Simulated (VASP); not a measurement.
# Al3FeCo2 (P-3m1) in VASP: a series of runs

Runs on Al3FeCo2. Level: PBE. Tasks: single point.

All numbers are computed with VASP 6.6.1; they aren't measurements. Logs are shortened: lines on timing, memory, paths and dates and some standing lists are left out, and cuts for length are marked.

## Step 1: The cell of the first run

Symmetry: P-3m1, No. 164, trigonal system. Conventional cell: a = 3.998 Å, b = 3.998 Å, c = 4.894 Å, α = 90.00°, β = 90.00°, γ = 120.00°. Within 3.2 Å of Al (site symmetry -3m) lie 6 Co at 2.45 Å and 2 Fe at 2.45 Å and 6 Al at 2.83 Å. Al (site symmetry 3m) has 5 Co at 2.45 Å and 3 Fe at 2.45 Å and 6 Al at 2.82 to 2.83 Å within 3.2 Å. Fe (site symmetry -3m) has 8 Al at 2.45 Å and 6 Co at 2.83 Å within 3.2 Å. Co (site symmetry 3m) has 8 Al at 2.45 Å and 3 Co at 2.82 Å and 3 Fe at 2.83 Å within 3.2 Å.

## Step 2: Single point, PBE (11.29 Å³/atom)

INCAR

```
PREC = Accurate ; ENCUT = 520
EDIFF = 1E-6 ; ISMEAR = 0
SIGMA = 0.1 ; LREAL = F
LASPH = T ; NELM = 60
ALGO = Fast ; ISIF = 2
LWAVE = F ; LCHARG = F
GGA = PE ; NBANDS = 26
```

KPOINTS

```
Automatic mesh
0
Gamma
  12 12 8
```

POSCAR

```
Al3FeCo2
1.0
    3.9983039440      0.0000000000      0.0000000000
   -1.9991519720      3.4626327876      0.0000000000
    0.0000000000      0.0000000000      4.8940294349
Al Fe Co
3 1 2
Direct
    0.0000000000      0.0000000000      0.0000000000
    0.6666666667      0.3333333333      0.3343567781
    0.3333333333      0.6666666667      0.6656432219
    0.0000000000      0.0000000000      0.5000000000
    0.3333333333      0.6666666667      0.1654328475
    0.6666666667      0.3333333333      0.8345671525
```

Potentials or basis: VASP PAW PBE potentials, release 64 (Al, Fe, Co).

Launch:

```sh
$ cat potpaw_PBE.64/Al/POTCAR potpaw_PBE.64/Fe/POTCAR potpaw_PBE.64/Co/POTCAR > POTCAR
$ mpirun -np 1 vasp_std > vasp.out
```

OUTCAR:

```text
PREC = Accurate
   ENCUT = 520
   EDIFF = 1E-6
   ISMEAR = 0
   LREAL = F
   LASPH = T
   NELM = 60
   ISIF = 2
   GGA = PE

 ion  position               nearest neighbor table
   1  0.000  0.000  0.000-   5 2.45   6 2.45   6 2.45   5 2.45   6 2.45   5 2.45   4 2.45   4 2.45
                             2 2.83   3 2.83   3 2.83   2 2.83   2 2.83   3 2.83
   2  0.667  0.333  0.334-   6 2.45   4 2.45   4 2.45   4 2.45   6 2.45   5 2.45   5 2.45   5 2.45
                             3 2.82   3 2.82   3 2.82   1 2.83   1 2.83   1 2.83
   3  0.333  0.667  0.666-   5 2.45   4 2.45   4 2.45   4 2.45   5 2.45   6 2.45   6 2.45   6 2.45
                             2 2.82   2 2.82   2 2.82   1 2.83   1 2.83   1 2.83
   4  0.000  0.000  0.500-   2 2.45   3 2.45   2 2.45   3 2.45   2 2.45   3 2.45   1 2.45   1 2.45
                             6 2.83   5 2.83   6 2.83   5 2.83   5 2.83   6 2.83
   5  0.333  0.667  0.165-   3 2.45   1 2.45   1 2.45   1 2.45   3 2.45   2 2.45   2 2.45   2 2.45
                             6 2.82   6 2.82   6 2.82   4 2.83   4 2.83   4 2.83
   6  0.667  0.333  0.835-   2 2.45   1 2.45   1 2.45   1 2.45   2 2.45   3 2.45   3 2.45   3 2.45
                             5 2.82   5 2.82   5 2.82   4 2.83   4 2.83   4 2.83

  LATTYP: Found a hexagonal cell.
 ALAT       =     3.9983039440
 C/A-ratio  =     1.2240263630

  Lattice vectors:

 A1 = (   3.9983039440,   0.0000000000,   0.0000000000)
 A2 = (  -1.9991519720,   3.4626327876,   0.0000000000)
 A3 = (   0.0000000000,   0.0000000000,   4.8940294349)

Analysis of symmetry for initial positions (statically):
=====================================================================
 Subroutine PRICEL returns:
 Original cell was already a primitive cell.

 Routine SETGRP: Setting up the symmetry group for a
 hexagonal supercell.

 Subroutine GETGRP returns: Found 12 space group operations
 (whereof 12 operations were pure point group operations)
 out of a pool of 24 trial point group operations.

The static configuration has the point symmetry D_3d.

Analysis of symmetry for dynamics (positions and initial velocities):
=====================================================================
 Subroutine PRICEL returns:
 Original cell was already a primitive cell.

 Routine SETGRP: Setting up the symmetry group for a
 hexagonal supercell.

 Subroutine GETGRP returns: Found 12 space group operations
 (whereof 12 operations were pure point group operations)
 out of a pool of 24 trial point group operations.

The dynamic configuration has the point symmetry D_3d.

 Subroutine INISYM returns: Found 12 space group operations
 (whereof 12 operations are pure point group operations),
 and found     1 'primitive' translations

----------------------------------------------------------------------------------------

                                     Primitive cell

  volume of cell :      67.7562

  direct lattice vectors                    reciprocal lattice vectors
     3.998303944  0.000000000  0.000000000     0.250106048  0.144398794  0.000000000
    -1.999151972  3.462632788  0.000000000     0.000000000  0.288797589  0.000000000
     0.000000000  0.000000000  4.894029435     0.000000000  0.000000000  0.204330606

  length of vectors
     3.998303944  3.998303944  4.894029435     0.288797589  0.288797589  0.204330606

  position of ions in fractional coordinates (direct lattice)
     0.000000000  0.000000000  0.000000000
     0.666666667  0.333333333  0.334356778
     0.333333333  0.666666667  0.665643222
     0.000000000  0.000000000  0.500000000
     0.333333333  0.666666667  0.165432847
     0.666666667  0.333333333  0.834567153

  ion indices of the primitive-cell ions
   primitive index   ion index
                 1           1
                 2           2
                 3           3
                 4           4
                 5           5
                 6           6

----------------------------------------------------------------------------------------

 KPOINTS: Automatic mesh

Automatic generation of k-mesh.
 Grid dimensions read from file:
 generate k-points for:   12   12    8

 Generating k-lattice:

  Cartesian coordinates                     Fractional coordinates (reciprocal lattice)
     0.020842171  0.012033233  0.000000000     0.083333333 -0.000000000  0.000000000
     0.000000000  0.024066466  0.000000000     0.000000000  0.083333333  0.000000000
     0.000000000  0.000000000  0.025541326     0.000000000  0.000000000  0.125000000

  Length of vectors
     0.024066466  0.024066466  0.025541326

  Shift w.r.t. Gamma in fractional coordinates (k-lattice)
     0.000000000  0.000000000  0.000000000

 Subroutine IBZKPT returns following result:
 ===========================================

 Found    131 irreducible k-points:

 Following reciprocal coordinates:
            Coordinates               Weight
  0.000000  0.000000  0.000000      1.000000
  0.083333 -0.000000  0.000000      6.000000
  0.166667 -0.000000  0.000000      6.000000
  0.250000 -0.000000  0.000000      6.000000
  0.333333 -0.000000  0.000000      6.000000
  0.416667 -0.000000  0.000000      6.000000
[... 16 lines left out ...]
  0.166667 -0.000000  0.125000      6.000000
  0.000000  0.166667  0.125000      6.000000
 [... further k-points ...]
   k-points           NKPTS =    131   k-points in BZ     NKDIM =    131   number of bands    NBANDS=     26
   number of dos      NEDOS =    301   number of ions     NIONS =      6
   total plane-waves  NPLWV =  32400
   dimension x,y,z NGX =    30 NGY =   30 NGZ =   36
   dimension x,y,z NGXF=    60 NGYF=   60 NGZF=   72
   ions per type =               3   1   2
   NGX,Y,Z   is equivalent  to a cutoff of  12.47, 12.47, 12.23 a.u.
   NGXF,Y,Z  is equivalent  to a cutoff of  24.95, 24.95, 24.46 a.u.
 SYSTEM =  unknown system
   PREC   = accura    normal or accurate (medium, high low for compatibility)
   ISTART =      0    job   : 0-new  1-cont  2-samecut
   ICHARG =      2    charge: 1-file 2-atom 10-const
   ISPIN  =      1    spin polarized calculation?
   LNONCOLLINEAR =      F non collinear calculations
   LSORBIT =      F    spin-orbit coupling
   LASPH  =      T    aspherical Exc in radial PAW
   ENCUT  =  520.0 eV  38.22 Ry    6.18 a.u.   7.43  7.43  9.10*2*pi/ulx,y,z
   NELM   =     60;   NELMIN=  2; NELMDL= -5     # of ELM steps
   EDIFF  = 0.1E-05   stopping-criterion for ELM
   LREAL  =      F    real-space projection
   EDIFFG = 0.1E-04   stopping-criterion for IOM
   NSW    =      0    number of steps for IOM
   IBRION =     -1    ionic relax: 0-MD 1-quasi-New 2-CG
   NFREE  =      0    steps in history (QN), initial steepest desc. (CG)
   ISIF   =      2    stress and relaxation
   ISYM   =      2    0-nonsym 1-usesym 2-fastsym
   POTIM  = 0.5000    time-step for ionic-motion
   TEBEG  =    0.0;   TEEND  =   0.0 temperature during run
   PSTRESS=    0.0 pullay stress
   NELECT =      35.0000    total number of electrons
   NUPDOWN=      -1.0000    fix difference up-down
   EMIN   =  10.00;   EMAX   =-10.00  energy-range for DOS
   EFERMI =   0.00;   METHOD = LEGACY
   ISMEAR =     0;   SIGMA  =   0.10  broadening in eV -4-tet -1-fermi 0-gaus
   EFERMI_NEDOS =   21; number of points for ismear=-14 and -15
   IALGO  =     68    algorithm
   IMIX   =      4    mixing-type and parameters
     AMIX     =   0.40;   BMIX     =  1.00
     AMIX_MAG =   1.60;   BMIX_MAG =  1.00
  volume/ion in A,a.u.               =      11.29        76.21
  Fermi-wavevector in a.u.,A,eV,Ry     =   1.313554  2.482257 23.475817  1.725424
  Thomas-Fermi vector in A             =   2.443869
   LORBIT       =      0    0 simple, 1 ext, 2 COOP (PROOUT), +10 PAW based schemes
   GGA     = PE    functional components
   LHFCALC =     F    Hartree Fock is set to
   AEXX    =    0.0000 exact exchange contribution
   IVDW    =     0    specifies the selected vdW correction
   LEPSILON=     F    determine dielectric tensor
   LRPA    =     F    only Hartree local field effects (RPA)
 non-spin polarized calculation
 RMM-DIIS sequential band-by-band and
 Gauss-broadening in eV      SIGMA  =   0.10
  energy-cutoff  :      520.00
  volume of cell :       67.76
 maximum number of plane-waves:      1852
 NGX is ok and might be reduce to    30
   NGX = 15   NGY = 15   NGZ = 19

 number of electron      35.0000006 magnetization

 Free energy of the ion-electron system (eV)
  ---------------------------------------------------
  ext. energy  EPLUGINS =         0.00000000
  ---------------------------------------------------
  free energy    TOTEN  =       -36.69240978 eV

  energy without entropy =      -36.68076102  energy(sigma->0) =      -36.68658540

 E-fermi :   9.8377     XC(G=0): -12.3840

 val. band max:        9.8367152339   @ k =   0.1667   0.1667   0.2500
 cond. band min:       9.8420731996   @ k =   0.2500   0.2500   0.5000
 fundamental gap:      0.0053579657
 Fermi energy:         9.8376955457

 k-point     1 :       0.0000    0.0000    0.0000
  band No.  band energies     occupation
      1      -0.9386      2.00000
      2       4.4328      2.00000
      3       4.4409      2.00000
      4       6.8206      2.00000
      5       6.8206      2.00000
      6       6.9613      2.00000
[... 18 lines left out ...]
     25      16.4115      0.00000
     26      16.4146      0.00000

 k-point     2 :       0.0833   -0.0000    0.0000
  band No.  band energies     occupation
      1      -0.8490      2.00000
      2       4.4821      2.00000
      3       4.4895      2.00000
      4       6.6839      2.00000
      5       6.8416      2.00000
      6       6.8665      2.00000
[... 18 lines left out ...]
     25      15.9559      0.00000
     26      16.3115      0.00000

 k-point     3 :       0.1667   -0.0000    0.0000
  band No.  band energies     occupation
      1      -0.5819      2.00000
      2       4.6086      2.00000
      3       4.6169      2.00000
      4       6.2139      2.00000
      5       6.7158      2.00000
      6       6.9167      2.00000
[... 18 lines left out ...]
     25      16.0523      0.00000
     26      16.4331      0.00000

 k-point     4 :       0.2500   -0.0000    0.0000
  band No.  band energies     occupation
      1      -0.1424      2.00000
      2       4.6379      2.00000
      3       4.7569      2.00000
      4       5.6550      2.00000
      5       6.6375      2.00000
      6       7.0552      2.00000
[... 18 lines left out ...]
     25      16.4752      0.00000
     26      16.5409      0.00000

 k-point     5 :       0.3333   -0.0000    0.0000
  band No.  band energies     occupation
      1       0.4605      2.00000
      2       4.0099      2.00000
      3       4.8565      2.00000
      4       5.6853      2.00000
      5       6.7261      2.00000
      6       7.1203      2.00000
[... 18 lines left out ...]
     25      16.1148      0.00000
     26      16.5413      0.00000

 k-point     6 :       0.4167   -0.0000    0.0000
  band No.  band energies     occupation
      1       1.2120      2.00000
      2       3.0521      2.00000
      3       4.8873      2.00000
      4       6.0758      2.00000
      5       6.8942      2.00000
      6       6.9831      2.00000
[... 427 lines left out ...]
 k-point    21 :       0.0833   -0.0000    0.1250
  band No.  band energies     occupation
      1      -0.7485      2.00000
      2       3.5166      2.00000
      3       5.2648      2.00000
      4       6.5190      2.00000
      5       6.6823      2.00000
      6       7.0706      2.00000
[... 18 lines left out ...]
     25      16.0895      0.00000
     26      16.6232      0.00000

 k-point    22 :       0.0000    0.0833    0.1250
  band No.  band energies     occupation
      1      -0.7485      2.00000
      2       3.5183      2.00000
      3       5.2659      2.00000
      4       6.6093      2.00000
      5       6.6209      2.00000
      6       6.8995      2.00000
[... 18 lines left out ...]
     25      15.8172      0.00000
     26      15.8916      0.00000

 k-point    23 :       0.1667   -0.0000    0.1250
  band No.  band energies     occupation
      1      -0.4820      2.00000
      2       3.7058      2.00000
      3       5.2330      2.00000
      4       6.3070      2.00000
      5       6.8149      2.00000
      6       6.8150      2.00000
[... 18 lines left out ...]
     25      16.2516      0.00000
     26      17.0014      0.00000

 k-point    24 :       0.0000    0.1667    0.1250
  band No.  band energies     occupation
      1      -0.4824      2.00000
      2       3.7189      2.00000
      3       5.2809      2.00000
      4       6.2442      2.00000
      5       6.6303      2.00000
      6       6.7014      2.00000
[... 18 lines left out ...]
     25      15.4153      0.00000
     26      16.2466      0.00000

 [... further k-points ...]

------------------------ aborting loop because EDIFF is reached ----------------------------------------

  FORCE on cell =-STRESS in cart. coord.  units (eV):
  Direction    XX          YY          ZZ          XY          YZ          ZX
  --------------------------------------------------------------------------------------
  -------------------------------------------------------------------------------------
  Total        2.4418140      2.4418140      2.4424740      0.0000000     -0.0000000     -0.0000000
  in kB       57.7396758     57.7396758     57.7552834      0.0000000     -0.0000000     -0.0000000
  external PRESSURE =      57.7448783 kB  Pullay stress =       0.0000000 kB

 VOLUME and BASIS-vectors are now :
 -----------------------------------------------------------------------------
  energy-cutoff  :      520.00
  volume of cell :       67.76
      direct lattice vectors                 reciprocal lattice vectors
     3.998303944  0.000000000  0.000000000     0.250106048  0.144398794  0.000000000
    -1.999151972  3.462632788  0.000000000     0.000000000  0.288797589  0.000000000
     0.000000000  0.000000000  4.894029435     0.000000000  0.000000000  0.204330606

 POSITION                                       TOTAL-FORCE (eV/Angst)
 -----------------------------------------------------------------------------------
      0.00000      0.00000      0.00000        -0.000000      0.000000      0.000000
      1.99915      1.15421      1.63635         0.000000     -0.000000     -0.002756
     -0.00000      2.30842      3.25768        -0.000000      0.000000      0.002756
      0.00000      0.00000      2.44701         0.000000      0.000000      0.000000
     -0.00000      2.30842      0.80963        -0.000000      0.000000     -0.011250
      1.99915      1.15421      4.08440         0.000000     -0.000000      0.011250
 -----------------------------------------------------------------------------------
    total drift:                               -0.000000      0.000000     -0.000000

  FREE ENERGIE OF THE ION-ELECTRON SYSTEM (eV)
  ---------------------------------------------------
  free  energy   TOTEN  =       -36.6924097783 eV

  energy  without entropy=      -36.6807610213  energy(sigma->0) =      -36.68658540
```

Wall time 6.8 min (1 thread of Intel Xeon 8259CL, shared host); peak memory 0.35 GiB.

Results:

| Quantity | Value |
| --- | --- |
| Free energy | -36.6924 eV |
| Pressure | 5.8 GPa |
| Largest force | 0.011 eV/Å |
| Band gap on the k mesh | zero (an odd number of electrons rules out a gap without spin polarisation) |

Forces on the atoms (eV/Å):
```
Al   0.000  0.000  0.000
Al   0.000  0.000 -0.003
Al   0.000  0.000  0.003
Fe   0.000  0.000  0.000
Co   0.000  0.000 -0.011
Co   0.000  0.000  0.011
```

Levels at points of the mesh, in eV from the Fermi level:
```tsv
k point	band 16	band 17	band 18	band 19	band 20	band 21
(0.00, 0.00, 0.00)	-0.22	-0.22	-0.17	3.21	3.21	3.45
(0.50, 0.00, 0.00)	-0.84	-0.66	-0.50	0.43	1.58	1.97
(0.00, 0.00, 0.50)	0.45	0.45	2.89	2.89	2.90	4.21
(0.50, 0.00, 0.50)	-0.68	-0.53	-0.12	0.87	1.70	2.05
```

Caveat: the cell stands under pressure; the run has no spin polarisation.

(Continued in part 2 of 2.)
